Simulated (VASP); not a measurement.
# K2Li2C (P4/mmm) in VASP: further runs

Runs on K2Li2C. Level: PBE. Tasks: single point.

All numbers are computed with VASP 6.6.1; they aren't measurements. Logs are shortened: lines on timing, memory, paths and dates and some standing lists are left out, and cuts for length are marked.

## 1. The cell of the first run

Symmetry: P4/mmm, No. 123, tetragonal system. The conventional cell has a = 4.151 Å, b = 4.151 Å, c = 7.521 Å, α = 90.00°, β = 90.00°, γ = 90.00°. Within 2.7 Å of K (site symmetry 4mm) lie 1 C at 2.05 Å. Li (site symmetry mmm) has 2 C at 2.08 Å within 2.7 Å. Within 2.7 Å of C (site symmetry 4/mmm) lie 2 K at 2.05 Å and 4 Li at 2.08 Å.

The cell was generated, and may not be a known phase.

## 2. Single point, PBE, collinear spin

INCAR reads:

```
SYSTEM = K2Li2C
  PREC = Accurate
  ENCUT = 520
  EDIFF = 1E-7
  ISMEAR = 0
  SIGMA = 0.1
  LREAL = .False.
  LASPH = .True.
  NELM = 150
  ALGO = Normal
  ISIF = 2
  LWAVE = .False.
  LCHARG = .False.
  ISPIN = 2
  MAGMOM = 0 0 0 0 1
  LORBIT = 11
  GGA = PE
  NBANDS = 26
```

KPOINTS reads:

```
regular mesh
0
Gamma
  4 4 2
  0 0 0
```

POSCAR reads:

```
K2Li2C
1.0
    4.1505652300      0.0000000000      0.0000000000
    0.0000000000      4.1505652300      0.0000000000
    0.0000000000      0.0000000000      7.5210343100
K Li C
2 2 1
Direct
    0.0000000000      0.0000000000      0.2278172100
    0.0000000000      0.0000000000      0.7721827900
    0.0000000000      0.5000000000      0.5000000000
    0.5000000000      0.0000000000      0.5000000000
    0.0000000000      0.0000000000      0.5000000000
```

Potentials or basis: VASP PAW PBE potentials, release 64 (K_sv, Li_sv, C).

Run with:

```bash
$ cat potpaw_PBE.64/K_sv/POTCAR potpaw_PBE.64/Li_sv/POTCAR potpaw_PBE.64/C/POTCAR > POTCAR
$ mpirun -np 1 vasp_std > vasp.out
```

OUTCAR:

```text
SYSTEM = K2Li2C
   PREC = Accurate
   ENCUT = 520
   EDIFF = 1E-7
   ISMEAR = 0
   LREAL = .False.
   LASPH = .True.
   NELM = 150
   ISIF = 2
   ISPIN = 2
   LORBIT = 11
   GGA = PE

 ion  position               nearest neighbor table
   1  0.000  0.000  0.228-   5 2.05   4 2.92   3 2.92   3 2.92   4 2.92   2 3.43
   2  0.000  0.000  0.772-   5 2.05   4 2.92   3 2.92   3 2.92   4 2.92   1 3.43
   3  0.000  0.500  0.500-   5 2.08   5 2.08   1 2.92   1 2.92   2 2.92   2 2.92
   4  0.500  0.000  0.500-   5 2.08   5 2.08   1 2.92   1 2.92   2 2.92   2 2.92
   5  0.000  0.000  0.500-   1 2.05   2 2.05   3 2.08   4 2.08   3 2.08   4 2.08

  LATTYP: Found a simple tetragonal cell.
 ALAT       =     4.1505652300
 C/A-ratio  =     1.8120506228

  Lattice vectors:

 A1 = (   4.1505652300,   0.0000000000,   0.0000000000)
 A2 = (   0.0000000000,   4.1505652300,   0.0000000000)
 A3 = (   0.0000000000,   0.0000000000,   7.5210343100)

Analysis of symmetry for initial positions (statically):
=====================================================================
 Subroutine PRICEL returns:
 Original cell was already a primitive cell.

 Routine SETGRP: Setting up the symmetry group for a
 simple tetragonal supercell.

 Subroutine GETGRP returns: Found 16 space group operations
 (whereof 16 operations were pure point group operations)
 out of a pool of 16 trial point group operations.

The static configuration has the point symmetry D_4h.

Analysis of symmetry for dynamics (positions and initial velocities):
=====================================================================
 Subroutine PRICEL returns:
 Original cell was already a primitive cell.

 Routine SETGRP: Setting up the symmetry group for a
 simple tetragonal supercell.

 Subroutine GETGRP returns: Found 16 space group operations
 (whereof 16 operations were pure point group operations)
 out of a pool of 16 trial point group operations.

The dynamic configuration has the point symmetry D_4h.

Analysis of structural, dynamic, and magnetic symmetry:
=====================================================================
 Subroutine PRICEL returns:
 Original cell was already a primitive cell.

 Routine SETGRP: Setting up the symmetry group for a
 simple tetragonal supercell.

 Subroutine GETGRP returns: Found 16 space group operations
 (whereof 16 operations were pure point group operations)
 out of a pool of 16 trial point group operations.

The overall configuration has the point symmetry D_4h.

 Subroutine INISYM returns: Found 16 space group operations
 (whereof 16 operations are pure point group operations),
 and found     1 'primitive' translations

----------------------------------------------------------------------------------------

                                     Primitive cell

  volume of cell :     129.5663

  direct lattice vectors                    reciprocal lattice vectors
     4.150565230  0.000000000  0.000000000     0.240931041  0.000000000  0.000000000
     0.000000000  4.150565230  0.000000000     0.000000000  0.240931041  0.000000000
     0.000000000  0.000000000  7.521034310     0.000000000  0.000000000  0.132960436

  length of vectors
     4.150565230  4.150565230  7.521034310     0.240931041  0.240931041  0.132960436

  position of ions in fractional coordinates (direct lattice)
     0.000000000  0.000000000  0.227817210
     0.000000000  0.000000000  0.772182790
     0.000000000  0.500000000  0.500000000
     0.500000000  0.000000000  0.500000000
     0.000000000  0.000000000  0.500000000

  ion indices of the primitive-cell ions
   primitive index   ion index
                 1           1
                 2           2
                 3           3
                 4           4
                 5           5

----------------------------------------------------------------------------------------

 KPOINTS: regular mesh

Automatic generation of k-mesh.
 Grid dimensions read from file:
 generate k-points for:    4    4    2

[... 23 lines left out ...]
  0.250000  0.250000  0.000000      4.000000
  0.500000  0.250000  0.000000      4.000000
  0.500000  0.500000  0.000000      1.000000
  0.000000  0.000000  0.500000      1.000000
  0.250000  0.000000  0.500000      4.000000
  0.500000  0.000000  0.500000      2.000000
  0.250000  0.250000  0.500000      4.000000
  0.500000  0.250000  0.500000      4.000000
  0.500000  0.500000  0.500000      1.000000
   k-points           NKPTS =     12   k-points in BZ     NKDIM =     12   number of bands    NBANDS=     26
   number of dos      NEDOS =    301   number of ions     NIONS =      5
   total plane-waves  NPLWV =  57344
   dimension x,y,z NGX =    32 NGY =   32 NGZ =   56
   dimension x,y,z NGXF=    64 NGYF=   64 NGZF=  112
   ions per type =               2   2   1
   NGX,Y,Z   is equivalent  to a cutoff of  12.82, 12.82, 12.38 a.u.
   NGXF,Y,Z  is equivalent  to a cutoff of  25.63, 25.63, 24.76 a.u.
 SYSTEM =  K2Li2C
   PREC   = accura    normal or accurate (medium, high low for compatibility)
   ISTART =      0    job   : 0-new  1-cont  2-samecut
   ICHARG =      2    charge: 1-file 2-atom 10-const
   ISPIN  =      2    spin polarized calculation?
   LNONCOLLINEAR =      F non collinear calculations
   LSORBIT =      F    spin-orbit coupling
   LASPH  =      T    aspherical Exc in radial PAW
   ENCUT  =  520.0 eV  38.22 Ry    6.18 a.u.   7.72  7.72 13.98*2*pi/ulx,y,z
   NELM   =    150;   NELMIN=  2; NELMDL= -5     # of ELM steps
   EDIFF  = 0.1E-06   stopping-criterion for ELM
   LREAL  =      F    real-space projection
   EDIFFG = 0.1E-05   stopping-criterion for IOM
   NSW    =      0    number of steps for IOM
   IBRION =     -1    ionic relax: 0-MD 1-quasi-New 2-CG
   NFREE  =      0    steps in history (QN), initial steepest desc. (CG)
   ISIF   =      2    stress and relaxation
   ISYM   =      2    0-nonsym 1-usesym 2-fastsym
   POTIM  = 0.5000    time-step for ionic-motion
   TEBEG  =    0.0;   TEEND  =   0.0 temperature during run
   PSTRESS=    0.0 pullay stress
   NELECT =      28.0000    total number of electrons
   NUPDOWN=      -1.0000    fix difference up-down
   EMIN   =  10.00;   EMAX   =-10.00  energy-range for DOS
   EFERMI =   0.00;   METHOD = LEGACY
   ISMEAR =     0;   SIGMA  =   0.10  broadening in eV -4-tet -1-fermi 0-gaus
   EFERMI_NEDOS =   21; number of points for ismear=-14 and -15
   IALGO  =     38    algorithm
   IMIX   =      4    mixing-type and parameters
     AMIX     =   0.40;   BMIX     =  1.00
     AMIX_MAG =   1.60;   BMIX_MAG =  1.00
  volume/ion in A,a.u.               =      25.91       174.87
  Fermi-wavevector in a.u.,A,eV,Ry     =   0.982419  1.856503 13.131628  0.965147
  Thomas-Fermi vector in A             =   2.113500
   LORBIT       =     11    0 simple, 1 ext, 2 COOP (PROOUT), +10 PAW based schemes
   GGA     = PE    functional components
   LHFCALC =     F    Hartree Fock is set to
   AEXX    =    0.0000 exact exchange contribution
   IVDW    =     0    specifies the selected vdW correction
   LEPSILON=     F    determine dielectric tensor
   LRPA    =     F    only Hartree local field effects (RPA)
 spin polarized calculation
 Gauss-broadening in eV      SIGMA  =   0.10
  energy-cutoff  :      520.00
  volume of cell :      129.57
 maximum number of plane-waves:      3516
 NGX is ok and might be reduce to    32

 number of electron      27.9999994 magnetization       0.0001547

 Free energy of the ion-electron system (eV)
  ---------------------------------------------------
  ext. energy  EPLUGINS =         0.00000000
  ---------------------------------------------------
  free energy    TOTEN  =        -9.63084170 eV

  energy without entropy =       -9.62522052  energy(sigma->0) =       -9.62803111

 E-fermi :   1.1144     XC(G=0):  -7.1034

 val. band max:        1.1033803414   @ k =   0.5000   0.5000   0.5000
 cond. band min:       1.1308725150   @ k =   0.5000   0.5000   0.5000
 fundamental gap:      0.0274921736
 Fermi energy:         1.1143659783

 spin component 1

 k-point     1 :       0.0000    0.0000    0.0000
  band No.  band energies     occupation
      1     -44.5421      1.00000
      2     -44.5186      1.00000
      3     -30.1356      1.00000
      4     -30.0959      1.00000
      5     -14.6568      1.00000
      6     -13.9882      1.00000
[... 337 lines left out ...]
     25       7.8561      0.00000
     26       8.2906      0.00000
 Fermi energy:         1.1143659783

 spin component 2

 k-point     1 :       0.0000    0.0000    0.0000
  band No.  band energies     occupation
      1     -44.5421      1.00000
      2     -44.5186      1.00000
      3     -30.1356      1.00000
      4     -30.0959      1.00000
      5     -14.6567      1.00000
      6     -13.9881      1.00000
[... 337 lines left out ...]
     25       7.8559      0.00000
     26       8.2907      0.00000

------------------------ aborting loop because EDIFF is reached ----------------------------------------

  FORCE on cell =-STRESS in cart. coord.  units (eV):
  Direction    XX          YY          ZZ          XY          YZ          ZX
  --------------------------------------------------------------------------------------
  -------------------------------------------------------------------------------------
  Total        1.6320364      1.6320364     20.5540088      0.0000000      0.0000000      0.0000000
  in kB       20.1812637     20.1812637    254.1646010      0.0000000      0.0000000      0.0000000
  external PRESSURE =      98.1757095 kB  Pullay stress =       0.0000000 kB

 VOLUME and BASIS-vectors are now :
 -----------------------------------------------------------------------------
  energy-cutoff  :      520.00
  volume of cell :      129.57
      direct lattice vectors                 reciprocal lattice vectors
     4.150565230  0.000000000  0.000000000     0.240931041  0.000000000  0.000000000
     0.000000000  4.150565230  0.000000000     0.000000000  0.240931041  0.000000000
     0.000000000  0.000000000  7.521034310     0.000000000  0.000000000  0.132960436

 POSITION                                       TOTAL-FORCE (eV/Angst)
 -----------------------------------------------------------------------------------
      0.00000      0.00000      1.71342         0.000000     -0.000000     -4.628653
      0.00000      0.00000      5.80761         0.000000      0.000000      4.628653
      0.00000      2.07528      3.76052        -0.000000     -0.000000      0.000000
      2.07528      0.00000      3.76052        -0.000000     -0.000000      0.000000
      0.00000      0.00000      3.76052        -0.000000     -0.000000      0.000000
 -----------------------------------------------------------------------------------
    total drift:                                0.000000      0.000000      0.000000

  FREE ENERGIE OF THE ION-ELECTRON SYSTEM (eV)
  ---------------------------------------------------
  free  energy   TOTEN  =        -9.6308417009 eV

  energy  without entropy=       -9.6252205186  energy(sigma->0) =       -9.62803111

 total charge

# of ion       s       p       d       tot
------------------------------------------
    1        2.009   5.555   0.138   7.702
    2        2.009   5.555   0.138   7.702
    3        2.045   0.081   0.000   2.126
    4        2.045   0.081   0.000   2.126
    5        0.955   1.380   0.000   2.335
--------------------------------------------------
tot          9.062  12.653   0.275  21.990

 magnetization (x)

# of ion       s       p       d       tot
------------------------------------------
    1        0.000   0.000   0.000   0.000
    2        0.000   0.000   0.000   0.000
    3       -0.000  -0.000   0.000  -0.000
    4       -0.000  -0.000   0.000  -0.000
    5        0.000   0.000   0.000   0.000
--------------------------------------------------
tot          0.000   0.000   0.000   0.000
```

Run time: 68 s. Hardware: 1 thread of Intel Xeon Platinum 8488C (Sapphire Rapids), shared host; peak memory 0.29 GiB.

What came out:

```
Free energy                                           : -9.6308 eV
Largest force                                         : 4.629 eV/Å
Band gap on the k mesh                                : zero (filled and empty bands overlap)
Net moment                                            : 0.00 μB per cell
Valence electrons inside the program's atomic spheres : K 7.70; Li 2.13; C 2.33
```

Forces on the atoms (eV/Å):
```
K    0.000  0.000 -4.629
K    0.000  0.000  4.629
Li   0.000  0.000  0.000
Li   0.000  0.000  0.000
C    0.000  0.000  0.000
```

Caveat: the k points lie up to 0.42 Å⁻¹ apart, too coarse for converged energies and pressures of a metal; the cutoff is under 1.25 times the usual one of these potentials, so pressure, stress and relaxed cells hold a basis-set (Pulay) error; forces of over 1 eV/Å act on the atoms, so gaps and moduli don't describe the material at rest.

[end of part 1 of 2]

The gap in the log of VASP goes by the Fermi energy; the results here count the filled bands.